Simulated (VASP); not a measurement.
# KF (Fm-3m) in VASP: single point with PBE0

Aim: the single point of KF with PBE0.

Program: VASP 6.6.1. These are calculated values, not measurements. Logs are shortened: lines on timing, memory, paths and dates and some standing lists are left out, and cuts for length are marked.

## 1. The cell of the first run

It takes space group Fm-3m (No. 225, cubic). Conventional cell: a = 5.318 Å, b = 5.318 Å, c = 5.318 Å, α = 90.00°, β = 90.00°, γ = 90.00°. Within 3.5 Å of K (site symmetry m-3m) lie 6 F at 2.66 Å. F (site symmetry m-3m) has 6 K at 2.66 Å within 3.5 Å.

## 2. Single point, PBE0

Input file POSCAR:

```
KF
1.0
    0.0000000000      2.6589612452      2.6589612452
    2.6589612452      0.0000000000      2.6589612452
    2.6589612452      2.6589612452      0.0000000000
K F
1 1
Direct
    0.0000000000      0.0000000000      0.0000000000
    0.5000000000      0.5000000000      0.5000000000
```

Input file INCAR.step1:

```
SYSTEM = KF
  ALGO = Normal
  EDIFF = 1E-5
  ENCUT = 520
  GGA = PE
  ISIF = 2
  ISMEAR = 0
  LASPH = .True.
  LREAL = .False.
  LWAVE = .True.
  NBANDS = 15
  NELM = 80
  PREC = Accurate
  SIGMA = 0.01
```

Input file INCAR.step2:

```
SYSTEM = KF
  AEXX = 0.25
  ALGO = Normal
  EDIFF = 1E-6
  ENCUT = 520
  GGA = PE
  ISIF = 2
  ISMEAR = 0
  ISTART = 1
  LASPH = .True.
  LCHARG = .True.
  LELF = .True.
  LHFCALC = .True.
  LREAL = .False.
  LVHAR = .True.
  LWAVE = .False.
  NBANDS = 15
  NELM = 80
  PREC = Accurate
  PRECFOCK = Normal
  SIGMA = 0.01
```

Input file KPOINTS:

```
k-points
0
Gamma
  6 6 6
  0 0 0
```

Potentials or basis: VASP PAW PBE potentials, release 64 (K_sv, F).

Run with:

```
> cat potpaw_PBE.64/K_sv/POTCAR potpaw_PBE.64/F/POTCAR > POTCAR
> cp INCAR.step1 INCAR
> mpirun -np 1 vasp_std > vasp.out
> cp INCAR.step2 INCAR
> mpirun -np 1 vasp_std > vasp.out
```

OUTCAR:

```text
SYSTEM = KF
   AEXX = 0.25
   EDIFF = 1E-6
   ENCUT = 520
   GGA = PE
   ISIF = 2
   ISMEAR = 0
   ISTART = 1
   LASPH = .True.
   LHFCALC = .True.
   LREAL = .False.
   NELM = 80
   PREC = Accurate
   PRECFOCK = Normal

 ion  position               nearest neighbor table
   1  0.000  0.000  0.000-   2 2.66   2 2.66   2 2.66   2 2.66   2 2.66   2 2.66
   2  0.500  0.500  0.500-   1 2.66   1 2.66   1 2.66   1 2.66   1 2.66   1 2.66

  LATTYP: Found a face centered cubic cell.
 ALAT       =     5.3179224904

  Lattice vectors:

 A1 = (   0.0000000000,   2.6589612452,   2.6589612452)
 A2 = (   2.6589612452,   0.0000000000,   2.6589612452)
 A3 = (   2.6589612452,   2.6589612452,   0.0000000000)

Analysis of symmetry for initial positions (statically):
=====================================================================
 Subroutine PRICEL returns:
 Original cell was already a primitive cell.

 Routine SETGRP: Setting up the symmetry group for a
 face centered cubic supercell.

 Subroutine GETGRP returns: Found 48 space group operations
 (whereof 48 operations were pure point group operations)
 out of a pool of 48 trial point group operations.

The static configuration has the point symmetry O_h .

Analysis of symmetry for dynamics (positions and initial velocities):
=====================================================================
 Subroutine PRICEL returns:
 Original cell was already a primitive cell.

 Routine SETGRP: Setting up the symmetry group for a
 face centered cubic supercell.

 Subroutine GETGRP returns: Found 48 space group operations
 (whereof 48 operations were pure point group operations)
 out of a pool of 48 trial point group operations.

The dynamic configuration has the point symmetry O_h .

 Subroutine INISYM returns: Found 48 space group operations
 (whereof 48 operations are pure point group operations),
 and found     1 'primitive' translations

----------------------------------------------------------------------------------------

                                     Primitive cell

  volume of cell :      37.5981

  direct lattice vectors                    reciprocal lattice vectors
     0.000000000  2.658961245  2.658961245    -0.188043357  0.188043357  0.188043357
     2.658961245  0.000000000  2.658961245     0.188043357 -0.188043357  0.188043357
     2.658961245  2.658961245  0.000000000     0.188043357  0.188043357 -0.188043357

  length of vectors
     3.760339055  3.760339055  3.760339055     0.325700649  0.325700649  0.325700649

  position of ions in fractional coordinates (direct lattice)
     0.000000000  0.000000000  0.000000000
     0.500000000  0.500000000  0.500000000

  ion indices of the primitive-cell ions
   primitive index   ion index
                 1           1
                 2           2

----------------------------------------------------------------------------------------

 KPOINTS: k-points

Automatic generation of k-mesh.
 Grid dimensions read from file:
 generate k-points for:    6    6    6

 Generating k-lattice:

  Cartesian coordinates                     Fractional coordinates (reciprocal lattice)
    -0.031340560  0.031340560  0.031340560     0.166666667  0.000000000  0.000000000
     0.031340560 -0.031340560  0.031340560     0.000000000  0.166666667  0.000000000
     0.031340560  0.031340560 -0.031340560     0.000000000  0.000000000  0.166666667

  Length of vectors
     0.054283442  0.054283442  0.054283442

  Shift w.r.t. Gamma in fractional coordinates (k-lattice)
     0.000000000  0.000000000  0.000000000

 Subroutine IBZKPT returns following result:
 ===========================================

 Found     16 irreducible k-points:

 Following reciprocal coordinates:
            Coordinates               Weight
  0.000000  0.000000  0.000000      1.000000
  0.166667  0.000000  0.000000      8.000000
  0.333333  0.000000  0.000000      8.000000
  0.500000  0.000000  0.000000      4.000000
  0.166667  0.166667  0.000000      6.000000
  0.333333  0.166667  0.000000     24.000000
[... 8 lines left out ...]
 -0.333333  0.333333  0.166667     24.000000
 -0.333333  0.500000  0.166667     12.000000
   k-points           NKPTS =     16   k-points in BZ     NKDIM =    216   number of bands    NBANDS=     15
   number of dos      NEDOS =    301   number of ions     NIONS =      2
   total plane-waves  NPLWV =  21952
   dimension x,y,z NGX =    28 NGY =   28 NGZ =   28
   dimension x,y,z NGXF=    56 NGYF=   56 NGZF=   56
   ions per type =               1   1
   NGX,Y,Z   is equivalent  to a cutoff of  12.38, 12.38, 12.38 a.u.
   NGXF,Y,Z  is equivalent  to a cutoff of  24.76, 24.76, 24.76 a.u.
 SYSTEM =  KF
   PREC   = accura    normal or accurate (medium, high low for compatibility)
   ISTART =      1    job   : 0-new  1-cont  2-samecut
   ICHARG =      0    charge: 1-file 2-atom 10-const
   ISPIN  =      1    spin polarized calculation?
   LNONCOLLINEAR =      F non collinear calculations
   LSORBIT =      F    spin-orbit coupling
   LASPH  =      T    aspherical Exc in radial PAW
   ENCUT  =  520.0 eV  38.22 Ry    6.18 a.u.   6.99  6.99  6.99*2*pi/ulx,y,z
   NELM   =     80;   NELMIN=  2; NELMDL=  0     # of ELM steps
   EDIFF  = 0.1E-05   stopping-criterion for ELM
   LREAL  =      F    real-space projection
   EDIFFG = 0.1E-04   stopping-criterion for IOM
   NSW    =      0    number of steps for IOM
   IBRION =     -1    ionic relax: 0-MD 1-quasi-New 2-CG
   NFREE  =      0    steps in history (QN), initial steepest desc. (CG)
   ISIF   =      2    stress and relaxation
   ISYM   =      3    0-nonsym 1-usesym 2-fastsym
   POTIM  = 0.5000    time-step for ionic-motion
   TEBEG  =    0.0;   TEEND  =   0.0 temperature during run
   PSTRESS=    0.0 pullay stress
   NELECT =      16.0000    total number of electrons
   NUPDOWN=      -1.0000    fix difference up-down
   EMIN   =  10.00;   EMAX   =-10.00  energy-range for DOS
   EFERMI =   0.00;   METHOD = LEGACY
   ISMEAR =     0;   SIGMA  =   0.01  broadening in eV -4-tet -1-fermi 0-gaus
   EFERMI_NEDOS =   21; number of points for ismear=-14 and -15
   IALGO  =     38    algorithm
   IMIX   =      1    mixing-type and parameters
     AMIX     =   0.40;   BMIX     =  1.00
     AMIX_MAG =   1.60;   BMIX_MAG =  1.00
  volume/ion in A,a.u.               =      18.80       126.86
  Fermi-wavevector in a.u.,A,eV,Ry     =   1.231382  2.326975 20.630538  1.516302
  Thomas-Fermi vector in A             =   2.366194
   LORBIT       =      0    0 simple, 1 ext, 2 COOP (PROOUT), +10 PAW based schemes
   GGA     = PE    functional components
   LHFCALC =     T    Hartree Fock is set to
   PRECFOCK=normal    Normal, Fast or Accurate (Low or Medium for compatibility)
   ENCUT4O =  -1.0   cutoff for four orbital integrals eV
   NKREDX  =     1    reduce k-point grid by
   NKREDY  =     1    reduce k-point grid by
   NKREDZ  =     1    reduce k-point grid by
   AEXX    =    0.2500 exact exchange contribution
   HFSCREEN=    0.0000 screening length (either q_TF or 0.3 A-1)
   HFSCREENC=   0.0000 screening length for correlation (either q_TF or 0.3 A-1)
   ENCUTFOCK=  -1.0 apply spherical cutoff to Coloumb kernel
   IVDW    =     0    specifies the selected vdW correction
   LEPSILON=     F    determine dielectric tensor
   LRPA    =     F    only Hartree local field effects (RPA)
 non-spin polarized calculation
 Gauss-broadening in eV      SIGMA  =   0.01
  energy-cutoff  :      520.00
  volume of cell :       37.60
 maximum number of plane-waves:      1020
  NGX = 24; NGY = 24; NGZ = 24

 number of electron      16.0000010 magnetization

 Free energy of the ion-electron system (eV)
  ---------------------------------------------------
  ext. energy  EPLUGINS =         0.00000000
  ---------------------------------------------------
  free energy    TOTEN  =       -10.48340369 eV

  energy without entropy =      -10.48340369  energy(sigma->0) =      -10.48340369

 E-fermi :  -4.7042     XC(G=0):  -6.6076

 val. band max:       -4.7734625719   @ k =   0.0000   0.0000   0.0000
 cond. band min:       4.2498047613   @ k =   0.0000   0.0000   0.0000
 fundamental gap:      9.0232673331
 Fermi energy:        -4.7042005116

 k-point     1 :       0.0000    0.0000    0.0000
  band No.  band energies     occupation
      1     -32.3875      2.00000
      2     -24.9835      2.00000
      3     -14.2558      2.00000
      4     -14.2558      2.00000
      5     -14.2558      2.00000
      6      -4.7735      2.00000
      7      -4.7735      2.00000
      8      -4.7735      2.00000
      9       4.2498      0.00000
     10       9.0887      0.00000
     11       9.0887      0.00000
     12       9.0887      0.00000
     13      10.9456      0.00000
     14      10.9456      0.00000
     15      14.9798      0.00000

 k-point     2 :       0.1667    0.0000    0.0000
  band No.  band energies     occupation
      1     -32.3607      2.00000
      2     -25.0078      2.00000
      3     -14.3271      2.00000
      4     -14.2641      2.00000
      5     -14.2641      2.00000
      6      -5.0045      2.00000
      7      -4.8680      2.00000
      8      -4.8680      2.00000
      9       5.0150      0.00000
     10       8.6297      0.00000
     11       9.4824      0.00000
     12       9.4824      0.00000
     13      11.2310      0.00000
     14      11.2310      0.00000
     15      16.3646      0.00000
[... 221 lines left out ...]
      3     -14.6383      2.00000
      4     -14.5877      2.00000
      5     -14.3376      2.00000
      6      -5.2684      2.00000
      7      -5.0033      2.00000
      8      -4.9783      2.00000
      9       7.8046      0.00000
     10       8.1381      0.00000
     11       9.9685      0.00000
     12      11.8876      0.00000
     13      12.5206      0.00000
     14      13.6366      0.00000
     15      14.2156      0.00000

 k-point    16 :      -0.3333    0.5000    0.1667
  band No.  band energies     occupation
      1     -32.2540      2.00000
      2     -25.0276      2.00000
      3     -14.7767      2.00000
      4     -14.5863      2.00000
      5     -14.3798      2.00000
      6      -5.1089      2.00000
      7      -4.9524      2.00000
      8      -4.8831      2.00000
      9       7.1373      0.00000
     10       8.9007      0.00000
     11       9.4315      0.00000
     12      12.2395      0.00000
     13      13.0678      0.00000
     14      13.6530      0.00000
     15      14.0479      0.00000

------------------------ aborting loop because EDIFF is reached ----------------------------------------

  FORCE on cell =-STRESS in cart. coord.  units (eV):
  Direction    XX          YY          ZZ          XY          YZ          ZX
  --------------------------------------------------------------------------------------
  -------------------------------------------------------------------------------------
  Total        0.2392020      0.2392020      0.2392020      0.0000000      0.0000000      0.0000000
  in kB       10.1931738     10.1931738     10.1931738      0.0000000      0.0000000      0.0000000
  external PRESSURE =      10.1931738 kB  Pullay stress =       0.0000000 kB

 VOLUME and BASIS-vectors are now :
 -----------------------------------------------------------------------------
  energy-cutoff  :      520.00
  volume of cell :       37.60
      direct lattice vectors                 reciprocal lattice vectors
     0.000000000  2.658961245  2.658961245    -0.188043357  0.188043357  0.188043357
     2.658961245  0.000000000  2.658961245     0.188043357 -0.188043357  0.188043357
     2.658961245  2.658961245  0.000000000     0.188043357  0.188043357 -0.188043357

 POSITION                                       TOTAL-FORCE (eV/Angst)
 -----------------------------------------------------------------------------------
      0.00000      0.00000      0.00000         0.000000     -0.000000      0.000000
      2.65896      2.65896      2.65896        -0.000000      0.000000     -0.000000
 -----------------------------------------------------------------------------------
    total drift:                                0.000000      0.000000      0.000000

  FREE ENERGIE OF THE ION-ELECTRON SYSTEM (eV)
  ---------------------------------------------------
  free  energy   TOTEN  =       -10.4834036894 eV

  energy  without entropy=      -10.4834036894  energy(sigma->0) =      -10.48340369
```

It took 35 min on 1 thread of Intel Xeon (Emerald Rapids), shared host; peak memory 0.19 GiB.

Results:

| Quantity | Value |
| --- | --- |
| Free energy | -10.4834 eV |
| Pressure | 1.0 GPa |
| Band gap on the k mesh | 9.02 eV |

Caveat: the PAW data sets were made with another functional, which shifts forces and pressure a little.
